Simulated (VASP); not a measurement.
# Al12O in VASP: relaxation of the atoms with PBE

Aim: the relaxation of the atoms of Al12O with PBE.

All numbers are computed with VASP 6.6.1; they aren't measurements. Logs are shortened: lines on timing, memory, paths and dates and some standing lists are left out, and cuts for length are marked.

### 1 The cell of the first run

The cell holds a slab with vacuum, 13 atoms: a = 5.714 Å, b = 5.714 Å, c = 20.102 Å, α = 90.00°, β = 90.00°, γ = 120.00°.

### 2 Relaxation of the atoms, PBE

Input file INCAR:

```
SYSTEM = Al12O
PREC     = Accurate       ! precision mode
ENCUT    = 520            ! plane-wave cutoff, eV
EDIFF    = 1E-7           ! SCF threshold, eV
ISMEAR   = 0              ! smearing method
SIGMA    = 0.1            ! smearing width, eV
LREAL    = .False.        ! projectors in reciprocal space
LASPH    = .True.         ! aspherical terms in the spheres
NELM     = 100            ! most SCF steps
ALGO     = Fast           ! electronic algorithm
ISIF     = 2              ! what is computed and relaxed
LWAVE    = .False.        ! write WAVECAR
LCHARG   = .False.        ! write CHGCAR
LDIPOL   = .True.       
IDIPOL   = 3            
DIPOL    = 0.5 0.5 0.328
GGA      = PE             ! functional
IBRION   = 2              ! ionic algorithm
NSW      = 36             ! ionic steps
EDIFFG   = -0.025         ! ionic threshold
KPAR     = 4
```

Input file KPOINTS:

```
regular mesh
0
Gamma
  6 6 1
  0 0 0
```

Input file POSCAR:

```
Al12O
1.0
    5.7143028096      0.0000000000      0.0000000000
   -2.8571514048      4.9487313980      0.0000000000
    0.0000000000      0.0000000000     20.1016424764
Al O
12 1
Selective dynamics
Direct
    0.3333333333      0.1666666667      0.1989887147  F F F
    0.3333333333      0.6666666667      0.1989887147  F F F
    0.8333333333      0.1666666667      0.1989887147  F F F
    0.8333333333      0.6666666667      0.1989887147  F F F
    0.1666666667      0.3333333333      0.3134533099  F F F
    0.1666666667      0.8333333333      0.3134533099  F F F
    0.6666666667      0.3333333333      0.3134533099  F F F
    0.6666666667      0.8333333333      0.3134533099  F F F
    0.0000000000      0.0000000000      0.4279074452  F F F
    0.0000000000      0.5000000000      0.4279074452  F F F
    0.5000000000      0.0000000000      0.4279074452  F F F
    0.5000000000      0.5000000000      0.4279074452  F F F
    0.0833333333      0.1666666667      0.4990262341  F F T
```

Potentials or basis: VASP PAW PBE potentials, release 64 (Al, O).

Started as:

```sh
$ cat potpaw_PBE.64/Al/POTCAR potpaw_PBE.64/O/POTCAR > POTCAR
$ mpirun -np 4 vasp_std > vasp.out
```

OUTCAR:

```text
SYSTEM = Al12O
   PREC = Accurate
   ENCUT = 520
   EDIFF = 1E-7
   ISMEAR = 0
   LREAL = .False.
   LASPH = .True.
   NELM = 100
   ISIF = 2
   GGA = PE
   IBRION = 2
   NSW = 36
   EDIFFG = -0.025

 ion  position               nearest neighbor table
   1  0.333  0.167  0.199-   5 2.83   6 2.83   7 2.83   4 2.86   2 2.86   2 2.86   4 2.86   3 2.86
                             3 2.86
   2  0.333  0.667  0.199-   6 2.83   5 2.83   8 2.83   3 2.86   1 2.86   1 2.86   3 2.86   4 2.86
                             4 2.86
   3  0.833  0.167  0.199-   7 2.83   8 2.83   5 2.83   4 2.86   2 2.86   4 2.86   2 2.86   1 2.86
                             1 2.86
   4  0.833  0.667  0.199-   8 2.83   7 2.83   6 2.83   3 2.86   1 2.86   3 2.86   1 2.86   2 2.86
                             2 2.86
   5  0.167  0.333  0.313-   9 2.83  12 2.83  10 2.83   1 2.83   2 2.83   3 2.83   8 2.86   6 2.86
                             6 2.86   8 2.86   7 2.86   7 2.86
   6  0.167  0.833  0.313-  10 2.83  11 2.83   9 2.83   2 2.83   1 2.83   4 2.83   7 2.86   5 2.86
                             5 2.86   7 2.86   8 2.86   8 2.86
   7  0.667  0.333  0.313-  11 2.83  10 2.83  12 2.83   3 2.83   4 2.83   1 2.83   8 2.86   6 2.86
                             8 2.86   6 2.86   5 2.86   5 2.86
   8  0.667  0.833  0.313-  12 2.83   9 2.83  11 2.83   4 2.83   3 2.83   2 2.83   7 2.86   5 2.86
                             7 2.86   5 2.86   6 2.86   6 2.86
   9  0.000  0.000  0.428-  13 1.65   5 2.83   8 2.83   6 2.83  12 2.86  10 2.86  10 2.86  12 2.86
                            11 2.86  11 2.86
  10  0.000  0.500  0.428-  13 2.61   6 2.83   7 2.83   5 2.83  11 2.86   9 2.86   9 2.86  11 2.86
                            12 2.86  12 2.86
  11  0.500  0.000  0.428-   7 2.83   6 2.83   8 2.83  10 2.86  12 2.86  12 2.86  10 2.86   9 2.86
                             9 2.86
  12  0.500  0.500  0.428-  13 2.61   8 2.83   5 2.83   7 2.83  11 2.86   9 2.86  11 2.86   9 2.86
                            10 2.86  10 2.86
  13  0.083  0.167  0.499-   9 1.65  10 2.61  12 2.61

  LATTYP: Found a hexagonal cell.
 ALAT       =     5.7143028096
 C/A-ratio  =     3.5177769093

  Lattice vectors:

 A1 = (   5.7143028096,   0.0000000000,   0.0000000000)
 A2 = (  -2.8571514048,   4.9487313980,   0.0000000000)
 A3 = (   0.0000000000,   0.0000000000,  20.1016424764)

Analysis of symmetry for initial positions (statically):
=====================================================================
 Subroutine PRICEL returns:
 Original cell was already a primitive cell.

 Routine SETGRP: Setting up the symmetry group for a
 hexagonal supercell.

 Subroutine GETGRP returns: Found  2 space group operations
 (whereof  2 operations were pure point group operations)
 out of a pool of 24 trial point group operations.

The static configuration has the point symmetry C_1h.

Analysis of symmetry for dynamics (positions and initial velocities):
=====================================================================
 Subroutine PRICEL returns:
 Original cell was already a primitive cell.

 Routine SETGRP: Setting up the symmetry group for a
 hexagonal supercell.

 Subroutine GETGRP returns: Found  2 space group operations
 (whereof  2 operations were pure point group operations)
 out of a pool of 24 trial point group operations.

The dynamic configuration has the point symmetry C_1h.

Analysis of constrained symmetry for selective dynamics:
=====================================================================
 Subroutine PRICEL returns:
 Original cell was already a primitive cell.

 Routine SETGRP: Setting up the symmetry group for a
 hexagonal supercell.

 Subroutine GETGRP returns: Found  2 space group operations
 (whereof  2 operations were pure point group operations)
 out of a pool of 24 trial point group operations.

The constrained configuration has the point symmetry C_1h.

 Subroutine INISYM returns: Found  2 space group operations
 (whereof  2 operations are pure point group operations),
 and found     1 'primitive' translations

----------------------------------------------------------------------------------------

                                     Primitive cell

  volume of cell :     568.4453

  direct lattice vectors                    reciprocal lattice vectors
     5.714302810  0.000000000  0.000000000     0.174999476  0.101035995  0.000000000
    -2.857151405  4.948731398  0.000000000     0.000000000  0.202071990  0.000000000
[... 59 lines left out ...]

 Found     13 irreducible k-points:

 Following reciprocal coordinates:
            Coordinates               Weight
  0.000000  0.000000  0.000000      1.000000
  0.166667  0.000000  0.000000      4.000000
  0.000000  0.166667  0.000000      2.000000
  0.333333  0.000000  0.000000      4.000000
  0.000000  0.333333  0.000000      2.000000
  0.500000  0.000000  0.000000      2.000000
  0.000000  0.500000  0.000000      1.000000
  0.166667  0.166667  0.000000      4.000000
 -0.333333  0.166667  0.000000      2.000000
  0.333333  0.166667  0.000000      4.000000
 -0.166667  0.500000  0.000000      4.000000
  0.500000  0.333333  0.000000      4.000000
  0.333333  0.333333  0.000000      2.000000
   k-points           NKPTS =     13   k-points in BZ     NKDIM =     13   number of bands    NBANDS=     28
   number of dos      NEDOS =    301   number of ions     NIONS =     13
   total plane-waves  NPLWV = 264600
   dimension x,y,z NGX =    42 NGY =   42 NGZ =  150
   dimension x,y,z NGXF=    84 NGYF=   84 NGZF=  300
   ions per type =              12   1
   NGX,Y,Z   is equivalent  to a cutoff of  12.22, 12.22, 12.41 a.u.
   NGXF,Y,Z  is equivalent  to a cutoff of  24.44, 24.44, 24.81 a.u.
 SYSTEM =  Al12O
   PREC   = accura    normal or accurate (medium, high low for compatibility)
   ISTART =      0    job   : 0-new  1-cont  2-samecut
   ICHARG =      2    charge: 1-file 2-atom 10-const
   ISPIN  =      1    spin polarized calculation?
   LNONCOLLINEAR =      F non collinear calculations
   LSORBIT =      F    spin-orbit coupling
   LASPH  =      T    aspherical Exc in radial PAW
   ENCUT  =  520.0 eV  38.22 Ry    6.18 a.u.  10.62 10.62 37.38*2*pi/ulx,y,z
   NELM   =    100;   NELMIN=  2; NELMDL= -5     # of ELM steps
   EDIFF  = 0.1E-06   stopping-criterion for ELM
   LREAL  =      F    real-space projection
   EDIFFG = -.3E-01   stopping-criterion for IOM
   NSW    =     36    number of steps for IOM
   IBRION =      2    ionic relax: 0-MD 1-quasi-New 2-CG
   NFREE  =      1    steps in history (QN), initial steepest desc. (CG)
   ISIF   =      2    stress and relaxation
   ISYM   =      2    0-nonsym 1-usesym 2-fastsym
   POTIM  = 0.5000    time-step for ionic-motion
   TEBEG  =    0.0;   TEEND  =   0.0 temperature during run
   PSTRESS=    0.0 pullay stress
   NELECT =      42.0000    total number of electrons
   NUPDOWN=      -1.0000    fix difference up-down
   EMIN   =  10.00;   EMAX   =-10.00  energy-range for DOS
   EFERMI =   0.00;   METHOD = LEGACY
   ISMEAR =     0;   SIGMA  =   0.10  broadening in eV -4-tet -1-fermi 0-gaus
   EFERMI_NEDOS =   21; number of points for ismear=-14 and -15
   IALGO  =     68    algorithm
   IMIX   =      4    mixing-type and parameters
     AMIX     =   0.40;   BMIX     =  1.00
     AMIX_MAG =   1.60;   BMIX_MAG =  1.00
  volume/ion in A,a.u.               =      43.73       295.08
  Fermi-wavevector in a.u.,A,eV,Ry     =   0.686955  1.298157  6.420689  0.471907
  Thomas-Fermi vector in A             =   1.767332
   LORBIT       =      0    0 simple, 1 ext, 2 COOP (PROOUT), +10 PAW based schemes
   GGA     = PE    functional components
   LHFCALC =     F    Hartree Fock is set to
   AEXX    =    0.0000 exact exchange contribution
   IVDW    =     0    specifies the selected vdW correction
   LEPSILON=     F    determine dielectric tensor
   LRPA    =     F    only Hartree local field effects (RPA)
 conjugate gradient relaxation of ions
 non-spin polarized calculation
 RMM-DIIS sequential band-by-band and
 Gauss-broadening in eV      SIGMA  =   0.10
  energy-cutoff  :      520.00
  volume of cell :      568.45
 maximum number of plane-waves:     15351
   NGX = 21   NGY = 21   NGZ = 75

 dipolmoment           0.000000      0.000000     -0.055772 electrons x Angstroem

--------------------------------------- Ionic step        1  -------------------------------------------

 number of electron      42.0000007 magnetization

 Free energy of the ion-electron system (eV)
  ---------------------------------------------------
  ext. energy  EPLUGINS =         0.00000000
  ---------------------------------------------------
  free energy    TOTEN  =       -49.14321425 eV

  energy without entropy =      -49.12293044  energy(sigma->0) =      -49.13307235

------------------------ aborting loop because EDIFF is reached ----------------------------------------

  FORCE on cell =-STRESS in cart. coord.  units (eV):
  Direction    XX          YY          ZZ          XY          YZ          ZX
  --------------------------------------------------------------------------------------
  -------------------------------------------------------------------------------------
  Total       -3.4951252     -3.2117266      2.2087619      0.0000000      2.8038164      0.0000000
  in kB       -9.8510981     -9.0523320      6.2254509      0.0000000      7.9026270      0.0000000
  external PRESSURE =      -4.2259931 kB  Pullay stress =       0.0000000 kB
[... 81 lines left out ...]
--------------------------------------- Ionic step        3  -------------------------------------------

 number of electron      42.0000005 magnetization

 dipolmoment           0.000000      0.000000      0.262039 electrons x Angstroem

 Free energy of the ion-electron system (eV)
  ---------------------------------------------------
  ext. energy  EPLUGINS =         0.00000000
  ---------------------------------------------------
  free energy    TOTEN  =       -49.15180822 eV

  energy without entropy =      -49.13183489  energy(sigma->0) =      -49.14182155

 E-fermi :  -0.1935     XC(G=0):  -4.5355

 val. band max:       -0.1962515603   @ k =   0.0000   0.5000   0.0000
 cond. band min:      -0.1780973771   @ k =   0.5000   0.0000   0.0000
 fundamental gap:      0.0181541832
 Fermi energy:        -0.1934700383

 k-point     1 :       0.0000    0.0000    0.0000
  band No.  band energies     occupation
      1     -17.5871      2.00000
      2     -10.7690      2.00000
      3      -8.9612      2.00000
      4      -6.1654      2.00000
      5      -5.0274      2.00000
      6      -5.0190      2.00000
[... 392 lines left out ...]
     27       2.2627      0.00000
     28       2.4693      0.00000

------------------------ aborting loop because EDIFF is reached ----------------------------------------

 vacuum level on the upper side and lower side of the slab       (xc-potential included)         0.741        -0.893

  FORCE on cell =-STRESS in cart. coord.  units (eV):
  Direction    XX          YY          ZZ          XY          YZ          ZX
  --------------------------------------------------------------------------------------
  -------------------------------------------------------------------------------------
  Total       -3.5521658     -3.5340534      1.2811175      0.0000000      2.3256310      0.0000000
  in kB      -10.0118686     -9.9608182      3.6108617      0.0000000      6.5548493      0.0000000
  external PRESSURE =      -5.4539417 kB  Pullay stress =       0.0000000 kB
[... 28 lines left out ...]
  FREE ENERGIE OF THE ION-ELECTRON SYSTEM (eV)
  ---------------------------------------------------
  free  energy   TOTEN  =       -49.1518082156 eV

  energy  without entropy=      -49.1318348924  energy(sigma->0) =      -49.14182155

 reached required accuracy - stopping structural energy minimisation

 vacuum level on the upper side and lower side of the slab         5.393         3.710
```

Wall time 7.2 min (4 MPI ranks of Oxide Virtual Turin-like, shared host); peak memory 0.68 GiB.

Results:

- Free energy: -49.1518 eV
- Energy gained by relaxing: 0.7 meV/atom
- Ionic steps: 3
- Band gap on the k mesh: zero (bands 21 and 22 overlap by 0.64 eV)

The path:
| step | energy change (eV) | largest force on free atoms (eV/Å) | pressure (GPa) |
| --- | --- | --- | --- |
| 1 | 0.0000 | 0.6574 | -0.42 |
| 2 | -0.0083 | 0.1170 | -0.57 |
| 3 | -0.0086 | 0.0007 | -0.55 |

Final structure:
```xyz
13
Lattice="5.7143 0.0000 0.0000 -2.8572 4.9487 0.0000 0.0000 0.0000 20.1016" Properties=species:S:1:pos:R:3 pbc="T T T"
Al    1.4286    0.8248    4.0000
Al    0.0000    3.2992    4.0000
Al    4.2857    0.8248    4.0000
Al    2.8572    3.2992    4.0000
Al    0.0000    1.6496    6.3009
Al   -1.4286    4.1239    6.3009
Al    2.8572    1.6496    6.3009
Al    1.4286    4.1239    6.3009
Al    0.0000    0.0000    8.6016
Al   -1.4286    2.4744    8.6016
Al    2.8572    0.0000    8.6016
Al    1.4286    2.4744    8.6016
O     0.0000    0.8248   10.0579
```
